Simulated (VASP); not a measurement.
# Al2Si in VASP: further runs

The runs below take Al2Si through relaxation of cell and atoms, single point, with PBE.

Program: VASP 6.6.1. These are calculated values, not measurements. Logs are shortened: lines on timing, memory, paths and dates and some standing lists are left out, and cuts for length are marked.

### 1 The cell of the first run

The structure is orthorhombic, space group Cmmm (No. 65). Conventional cell: a = 5.429 Å, b = 5.477 Å, c = 3.719 Å, α = 90.00°, β = 90.00°, γ = 90.00°. Al (site symmetry 2/m) has 4 Si at 2.68 Å and 4 Al at 2.71 to 2.74 Å within 3.5 Å. Si (site symmetry mmm) has 8 Al at 2.68 Å within 3.5 Å.

The cell was generated, and may not be a known phase.

### 2 Relaxation of cell and atoms, PBE

File INCAR:

```
ALGO = Normal
EDIFF = 1E-7
EDIFFG = -0.04
ENCUT = 500
GGA = PE
GGA_COMPAT = F
IBRION = 2
ISIF = 3
ISMEAR = 0
LASPH = T
LCHARG = F
LREAL = F
LWAVE = F
NELM = 120
NELMIN = 4
NSW = 90
PREC = Accurate
SIGMA = 0.1
```

File KPOINTS:

```
k-points
0
Gamma
  4 4 6
```

File POSCAR:

```
Al2Si
1.0
    2.7146291749     -2.7384942220      0.0000000000
    2.7146291749      2.7384942220      0.0000000000
    0.0000000000      0.0000000000      3.7187070235
Al Si
2 1
Direct
    0.5000000000      0.0000000000      0.0000000000
    0.0000000000      0.5000000000      0.0000000000
    0.0000000000      0.0000000000      0.5000000000
```

Potentials or basis: VASP PAW PBE potentials, release 64 (Al, Si).

Started as:

```console
$ cat potpaw_PBE.64/Al/POTCAR potpaw_PBE.64/Si/POTCAR > POTCAR
$ mpirun -np 1 vasp_std > vasp.out
```

OUTCAR:

```text
EDIFF = 1E-7
   EDIFFG = -0.04
   ENCUT = 500
   GGA = PE
   IBRION = 2
   ISIF = 3
   ISMEAR = 0
   LASPH = T
   LREAL = F
   NELM = 120
   NELMIN = 4
   NSW = 90
   PREC = Accurate

 ion  position               nearest neighbor table
   1  0.500  0.000  0.000-   3 2.68   3 2.68   3 2.68   3 2.68   2 2.71   2 2.71   2 2.74   2 2.74

   2  0.000  0.500  0.000-   3 2.68   3 2.68   3 2.68   3 2.68   1 2.71   1 2.71   1 2.74   1 2.74

   3  0.000  0.000  0.500-   1 2.68   2 2.68   1 2.68   2 2.68   2 2.68   2 2.68   1 2.68   1 2.68

  LATTYP: Found a base centered orthorhombic cell.
 ALAT       =     5.4292583498
 B/A-ratio  =     1.0087912733
 C/A-ratio  =     0.6849383072

  Lattice vectors:

 A1 = (   2.7146291749,  -2.7384942220,   0.0000000000)
 A2 = (   2.7146291749,   2.7384942220,   0.0000000000)
 A3 = (   0.0000000000,   0.0000000000,   3.7187070235)

Analysis of symmetry for initial positions (statically):
=====================================================================
 Subroutine PRICEL returns:
 Original cell was already a primitive cell.

 Routine SETGRP: Setting up the symmetry group for a
 base centered orthorhombic supercell.

 Subroutine GETGRP returns: Found  8 space group operations
 (whereof  8 operations were pure point group operations)
 out of a pool of  8 trial point group operations.

The static configuration has the point symmetry D_2h.

Analysis of symmetry for dynamics (positions and initial velocities):
=====================================================================
 Subroutine PRICEL returns:
 Original cell was already a primitive cell.

 Routine SETGRP: Setting up the symmetry group for a
 base centered orthorhombic supercell.

 Subroutine GETGRP returns: Found  8 space group operations
 (whereof  8 operations were pure point group operations)
 out of a pool of  8 trial point group operations.

The dynamic configuration has the point symmetry D_2h.

 Subroutine INISYM returns: Found  8 space group operations
 (whereof  8 operations are pure point group operations),
 and found     1 'primitive' translations

----------------------------------------------------------------------------------------

                                     Primitive cell

  volume of cell :      55.2897

  direct lattice vectors                    reciprocal lattice vectors
     2.714629175 -2.738494222  0.000000000     0.184187220 -0.182582091  0.000000000
     2.714629175  2.738494222  0.000000000     0.184187220  0.182582091  0.000000000
     0.000000000  0.000000000  3.718707023     0.000000000  0.000000000  0.268910671

  length of vectors
     3.855977459  3.855977459  3.718707023     0.259347550  0.259347550  0.268910671

  position of ions in fractional coordinates (direct lattice)
     0.500000000  0.000000000  0.000000000
     0.000000000  0.500000000  0.000000000
     0.000000000  0.000000000  0.500000000

  ion indices of the primitive-cell ions
   primitive index   ion index
                 1           1
                 2           2
                 3           3

----------------------------------------------------------------------------------------

 KPOINTS: k-points

Automatic generation of k-mesh.
 Grid dimensions read from file:
 generate k-points for:    4    4    6

 Generating k-lattice:

  Cartesian coordinates                     Fractional coordinates (reciprocal lattice)
     0.046046805 -0.045645523  0.000000000     0.250000000  0.000000000  0.000000000
     0.046046805  0.045645523  0.000000000     0.000000000  0.250000000  0.000000000
     0.000000000  0.000000000  0.044818445     0.000000000  0.000000000  0.166666667

  Length of vectors
     0.064836887  0.064836887  0.044818445

  Shift w.r.t. Gamma in fractional coordinates (k-lattice)
     0.000000000  0.000000000  0.000000000

 Subroutine IBZKPT returns following result:
 ===========================================

 Found     28 irreducible k-points:

 Following reciprocal coordinates:
            Coordinates               Weight
  0.000000  0.000000  0.000000      1.000000
  0.250000  0.000000  0.000000      4.000000
  0.500000  0.000000  0.000000      2.000000
  0.250000  0.250000  0.000000      2.000000
  0.500000  0.250000  0.000000      4.000000
 -0.250000  0.250000  0.000000      2.000000
[... 16 lines left out ...]
  0.250000  0.000000  0.500000      4.000000
  0.500000  0.000000  0.500000      2.000000
 [... further k-points ...]
   k-points           NKPTS =     28   k-points in BZ     NKDIM =     28   number of bands    NBANDS=      9
   number of dos      NEDOS =    301   number of ions     NIONS =      3
   total plane-waves  NPLWV =  21952
   dimension x,y,z NGX =    28 NGY =   28 NGZ =   28
   dimension x,y,z NGXF=    56 NGYF=   56 NGZF=   56
   ions per type =               2   1
   NGX,Y,Z   is equivalent  to a cutoff of  12.07, 12.07, 12.52 a.u.
   NGXF,Y,Z  is equivalent  to a cutoff of  24.14, 24.14, 25.03 a.u.
 SYSTEM =  unknown system
   PREC   = accura    normal or accurate (medium, high low for compatibility)
   ISTART =      0    job   : 0-new  1-cont  2-samecut
   ICHARG =      2    charge: 1-file 2-atom 10-const
   ISPIN  =      1    spin polarized calculation?
   LNONCOLLINEAR =      F non collinear calculations
   LSORBIT =      F    spin-orbit coupling
   LASPH  =      T    aspherical Exc in radial PAW
   ENCUT  =  500.0 eV  36.75 Ry    6.06 a.u.   7.03  7.03  6.78*2*pi/ulx,y,z
   NELM   =    120;   NELMIN=  4; NELMDL= -5     # of ELM steps
   EDIFF  = 0.1E-06   stopping-criterion for ELM
   LREAL  =      F    real-space projection
   EDIFFG = -.4E-01   stopping-criterion for IOM
   NSW    =     90    number of steps for IOM
   IBRION =      2    ionic relax: 0-MD 1-quasi-New 2-CG
   NFREE  =      1    steps in history (QN), initial steepest desc. (CG)
   ISIF   =      3    stress and relaxation
   ISYM   =      2    0-nonsym 1-usesym 2-fastsym
   POTIM  = 0.5000    time-step for ionic-motion
   TEBEG  =    0.0;   TEEND  =   0.0 temperature during run
   PSTRESS=    0.0 pullay stress
   NELECT =      10.0000    total number of electrons
   NUPDOWN=      -1.0000    fix difference up-down
   EMIN   =  10.00;   EMAX   =-10.00  energy-range for DOS
   EFERMI =   0.00;   METHOD = LEGACY
   ISMEAR =     0;   SIGMA  =   0.10  broadening in eV -4-tet -1-fermi 0-gaus
   EFERMI_NEDOS =   21; number of points for ismear=-14 and -15
   IALGO  =     38    algorithm
   IMIX   =      4    mixing-type and parameters
     AMIX     =   0.40;   BMIX     =  1.00
     AMIX_MAG =   1.60;   BMIX_MAG =  1.00
  volume/ion in A,a.u.               =      18.43       124.37
  Fermi-wavevector in a.u.,A,eV,Ry     =   0.925820  1.749547 11.662143  0.857143
  Thomas-Fermi vector in A             =   2.051716
   LORBIT       =      0    0 simple, 1 ext, 2 COOP (PROOUT), +10 PAW based schemes
   GGA     = PE    functional components
   LHFCALC =     F    Hartree Fock is set to
   AEXX    =    0.0000 exact exchange contribution
   IVDW    =     0    specifies the selected vdW correction
   LEPSILON=     F    determine dielectric tensor
   LRPA    =     F    only Hartree local field effects (RPA)
 conjugate gradient relaxation of ions
 non-spin polarized calculation
 Gauss-broadening in eV      SIGMA  =   0.10
  energy-cutoff  :      500.00
  volume of cell :       55.29
 maximum number of plane-waves:      1422
   NGX = 15   NGY = 15   NGZ = 13

--------------------------------------- Ionic step        1  -------------------------------------------

 number of electron      10.0000000 magnetization

 Free energy of the ion-electron system (eV)
  ---------------------------------------------------
  ext. energy  EPLUGINS =         0.00000000
  ---------------------------------------------------
  free energy    TOTEN  =       -12.25582843 eV

  energy without entropy =      -12.25046801  energy(sigma->0) =      -12.25314822

------------------------ aborting loop because EDIFF is reached ----------------------------------------

  FORCE on cell =-STRESS in cart. coord.  units (eV):
  Direction    XX          YY          ZZ          XY          YZ          ZX
  --------------------------------------------------------------------------------------
  -------------------------------------------------------------------------------------
  Total        0.3650521      0.1694764     -0.9966180     -0.0000000      0.0000000      0.0000000
  in kB       10.5784267      4.9110629    -28.8798560     -0.0000000      0.0000000      0.0000000
  external PRESSURE =      -4.4634555 kB  Pullay stress =       0.0000000 kB
[... 96 lines left out ...]
  energy  without entropy=      -12.2606147374  energy(sigma->0) =      -12.26320240

--------------------------------------- Ionic step        4  -------------------------------------------

 number of electron       9.9999999 magnetization

 Free energy of the ion-electron system (eV)
  ---------------------------------------------------
  ext. energy  EPLUGINS =         0.00000000
  ---------------------------------------------------
  free energy    TOTEN  =       -12.26594616 eV

  energy without entropy =      -12.26074851  energy(sigma->0) =      -12.26334734

 E-fermi :   6.6954     XC(G=0):  -9.7697

 val. band max:        6.4819752996   @ k =   0.5000   0.2500   0.0000
 cond. band min:       6.7061930034   @ k =   0.0000   0.0000   0.1667
 fundamental gap:      0.2242177039
 Fermi energy:         6.6954465278

 k-point     1 :       0.0000    0.0000    0.0000
  band No.  band energies     occupation
      1      -4.6861      2.00000
      2       4.3122      2.00000
      3       4.3304      2.00000
      4       5.0558      2.00000
      5       5.3648      2.00000
      6       6.4116      1.99994
      7       8.1117      0.00000
      8      12.8905      0.00000
      9      12.9816      0.00000
[... 265 lines left out ...]
 k-point    24 :       0.5000    0.0000    0.5000
  band No.  band energies     occupation
      1      -0.9604      2.00000
      2      -0.3690      2.00000
      3       1.4596      2.00000
      4       2.4694      2.00000
      5       7.5408      0.00000
      6       8.2209      0.00000
      7       9.8224      0.00000
      8      10.3919      0.00000
      9      10.5021      0.00000

 [... further k-points ...]

------------------------ aborting loop because EDIFF is reached ----------------------------------------

  FORCE on cell =-STRESS in cart. coord.  units (eV):
  Direction    XX          YY          ZZ          XY          YZ          ZX
  --------------------------------------------------------------------------------------
  -------------------------------------------------------------------------------------
  Total        0.0093573     -0.0492384     -0.0149278      0.0000000      0.0000000      0.0000000
  in kB        0.2724033     -1.4333884     -0.4345668      0.0000000      0.0000000      0.0000000
  external PRESSURE =      -0.5318506 kB  Pullay stress =       0.0000000 kB
[... 18 lines left out ...]
  FREE ENERGIE OF THE ION-ELECTRON SYSTEM (eV)
  ---------------------------------------------------
  free  energy   TOTEN  =       -12.2659461644 eV

  energy  without entropy=      -12.2607485131  energy(sigma->0) =      -12.26334734

 reached required accuracy - stopping structural energy minimisation
```

Run time: 61 s. Hardware: 1 thread of Intel Xeon 8481C, shared host; peak memory 0.15 GiB.

Results:

| Item | Value |
| --- | --- |
| Free energy | -12.2659 eV |
| Relaxed volume | 18.35 Å³/atom |
| Relaxed cell | a = 3.880 Å, b = 3.880 Å, c = 3.656 Å, α = 90.00°, β = 90.00°, γ = 90.23° |
| Space group after relaxing (to 0.1 Å) | P4/mmm (No. 123) |
| Energy gained by relaxing | 3.4 meV/atom |
| Ionic steps | 4 |
| Pressure after relaxing | -0.1 GPa |
| Band gap on the k mesh | zero (bands 5 and 6 overlap by 4.37 eV) |

Stress tensor (GPa, compression positive):
```
 0.03  0.00  0.00
 0.00 -0.14  0.00
 0.00  0.00 -0.04
```

The path:
```tsv
step	energy change (eV)	largest force (eV/Å)	pressure (GPa)	volume (Å³)
1	0.0000	0.0000	-0.45	55.29
2	-0.0099	0.0000	0.17	54.87
3	-0.0100	0.0000	0.22	54.84
4	-0.0101	0.0000	-0.05	55.04
```

Final structure:
```
Al Si
1.0
     2.73783   -2.74899    0.00000
     2.73783    2.74899    0.00000
     0.00000    0.00000    3.65629
Al Si
2 1
Direct
  0.50000 0.00000 0.00000
  0.00000 0.50000 0.00000
  0.00000 0.00000 0.50000
```

Caveat: the k points lie up to 0.40 Å⁻¹ apart in the final cell, too coarse for converged energies and pressures of a metal.

### 3 Single point, PBE

File INCAR:

```
PREC     = Accurate       # precision mode
ENCUT    = 500            # plane-wave cutoff, eV
EDIFF    = 1E-6           # SCF threshold, eV
ISMEAR   = 0              # smearing method
SIGMA    = 0.1            # smearing width, eV
LREAL    = False          # projectors in reciprocal space
LASPH    = True           # aspherical terms in the spheres
NELM     = 120            # most SCF steps
ALGO     = Normal         # electronic algorithm
ISIF     = 2              # what is computed and relaxed
LWAVE    = False          # write WAVECAR
LCHARG   = True           # write CHGCAR
GGA      = PE             # functional
LELF     = True           # ELF
LVHAR    = True         
NBANDS   = 19             # bands
GGA_COMPAT= False
```

File KPOINTS:

```
Automatic mesh
0
Gamma
  4 4 4
```

File POSCAR:

```
Al2Si
1.0
    5.4292583499      0.0000000000      0.0000000000
    0.0000000000      3.7187070235      0.0000000000
    0.0000000000      0.0000000000      5.4769884439
Al Si
4 2
Direct
    0.2500020448      0.0000527238      0.2805367422
    0.7499979552      0.0000527238      0.2805367422
    0.2499979552     -0.0000527238      0.7805367422
    0.7500020448     -0.0000527238      0.7805367422
    0.0000000000      0.5000578216      0.0305275332
    0.5000000000      0.4999421784      0.5305275332
```

Potentials or basis: VASP PAW PBE potentials, release 64 (Al, Si).

Started as:

```console
$ cat potpaw_PBE.64/Al/POTCAR potpaw_PBE.64/Si/POTCAR > POTCAR
$ mpirun -np 1 vasp_std > vasp.out
```

Wall time 75 s (1 thread of Intel Xeon 8481C, shared host); peak memory 0.21 GiB.

Results (log left out):

| Property | Result |
| --- | --- |
| Free energy | -24.4353 eV |
| Pressure | 0.1 GPa |
| Band gap on the k mesh | zero (bands 10 and 11 overlap by 2.91 eV) |

Stress tensor (GPa, compression positive):
```
 0.15  0.00  0.00
 0.00 -0.25  0.00
 0.00  0.00  0.31
```

Levels at points of the mesh, in eV from the Fermi level:
```csv
k point,band 6,band 7,band 8,band 9,band 10,band 11,band 12,band 13,band 14,band 15
"(0.00, 0.00, 0.00)",-2.24,-2.21,-1.87,-1.47,-0.08,0.25,1.36,2.84,3.32,3.41
"(0.50, 0.00, 0.00)",-4.84,-1.03,-1.03,0.12,0.12,1.17,1.17,4.41,4.41,4.48
"(0.00, 0.50, 0.00)",-3.38,-3.38,-3.31,-2.35,0.03,0.10,0.27,0.27,1.27,1.35
"(0.50, 0.50, 0.00)",-2.76,-2.33,-2.33,-2.28,-2.28,-1.95,-1.95,2.36,2.36,4.64
"(0.00, 0.00, 0.50)",-4.76,-1.04,-1.04,0.04,0.04,1.08,1.08,4.44,4.44,4.48
"(0.50, 0.00, 0.50)",-1.14,-0.81,-0.81,0.94,0.94,1.60,1.60,1.84,1.84,1.93
"(0.00, 0.50, 0.50)",-2.76,-2.23,-2.23,-2.22,-2.22,-1.94,-1.94,2.20,2.20,4.53
"(0.50, 0.50, 0.50)",-5.31,-4.19,-4.19,0.96,0.96,1.61,1.61,3.12,3.12,3.86
```

Caveat: the k points lie up to 0.42 Å⁻¹ apart, too coarse for converged energies and pressures of a metal.

The gap in the log of VASP goes by the Fermi energy; the results here count the filled bands.